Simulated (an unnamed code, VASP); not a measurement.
Ir in VASP and in the unnamed code

```
Ir
1.0
     2.74805    0.00000    0.00000
    -1.37402    2.37988    0.00000
     0.00000    0.00000    4.45345
Ir
2
Direct
  0.33333 0.66667 0.25000
  0.66667 0.33333 0.75000
```

Alike in both runs: functional PBE; k mesh 18 × 18 × 10; occupations gaussian, width 0.1 eV; no spin polarisation.

The unnamed code relaxed the structure, and its values are those at the end. VASP's run is a single point on that final structure, the one shown.

```csv
,VASP,unnamed code
version,VASP 6.6.1,unnamed code
potentials or method,"VASP PAW PBE potentials, release 64 (Ir)","scalar-relativistic, plane waves, PAW"
plane-wave cutoff (eV),520,420
valence electrons in the cell,18,34
```

```tsv
	VASP	unnamed code	unnamed code less VASP
gap on the k mesh at the Fermi level (eV)	none	none	-
pressure (GPa)	0.5	0.0	-0.49
```

A gap of «none» marks a metal or a gap that the smearing closes. With one functional, cell and mesh, what is left measures potentials, basis and numerics. VASP's potentials hold 18 valence electrons a cell and the unnamed code's 34, so a difference there can come from the potentials and not from the codes.

Neither program's run includes spin-orbit coupling.

Run times:

- unnamed code: 41 s of wall time on 1 thread (processor not recorded), started by `dft run input.yaml --threads 1 --pin off --max-ram 1331MiB --backend cpu --events-out ev --progress --plain --runs-dir out`.

Each run was timed once on a shared host, so it is rough. The unnamed code's time covers its whole relaxation, of 4 steps. The unnamed code was a development build. These times show the scale of the cost.
